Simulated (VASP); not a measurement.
Runs of VASP 6.6.1 on Ni. The structure is that of space group P6/mmm (No. 191), or close to it. The cells are those of the table. This isn't the form of Ni at room conditions, which is fcc.

| cell | k mesh | gap on the mesh (eV) | pressure (GPa) | moment (μB) |
| --- | --- | --- | --- | --- |
| a = 3.888, b = 3.888, c = 2.357 Å, angles 90.0, 90.0, 120.0°, 3 atoms | 10 × 10 × 14 | none | 27.9 | 1.67 |
| a = 3.946, b = 3.946, c = 2.393 Å, angles 90.0, 90.0, 120.0°, 3 atoms | 10 × 10 × 14 | none | (a) | 1.72 |
| a = 4.002, b = 4.002, c = 2.427 Å, angles 90.0, 90.0, 120.0°, 3 atoms | 10 × 10 × 14 | none | (b) | (c) |
| a = 4.057, b = 4.057, c = 2.460 Å, angles 90.0, 90.0, 120.0°, 3 atoms | 9 × 9 × 13 | none | 0.1 | 1.87 |

Alike in all rows: task single point; level BLYP; potentials or basis VASP PAW PBE potentials, release 64 (Ni); spin collinear, ferromagnetic start; cutoff (eV) 520; smearing fermi-dirac 0.05 eV.

**Question.** Fill in the values left out.

**Answer.** (a) 16.3; (b) 7.2; (c) 1.77.

Caveats: the PAW data sets were made with another functional, which shifts forces and pressure a little; the cell stands under pressure (at least some runs).

A gap of «none» marks levels without a gap at the run's occupations.

Time and hardware: 4 timed runs behind this (BLYP single point; inputs of 3 atoms) needed 2.5 to 3.3 min of wall time each, on one MPI rank of Intel Xeon Platinum 8488C (Sapphire Rapids). Launch command: `mpirun -np 1 vasp_std > vasp.out`. The hosts were shared, so the times are rough.
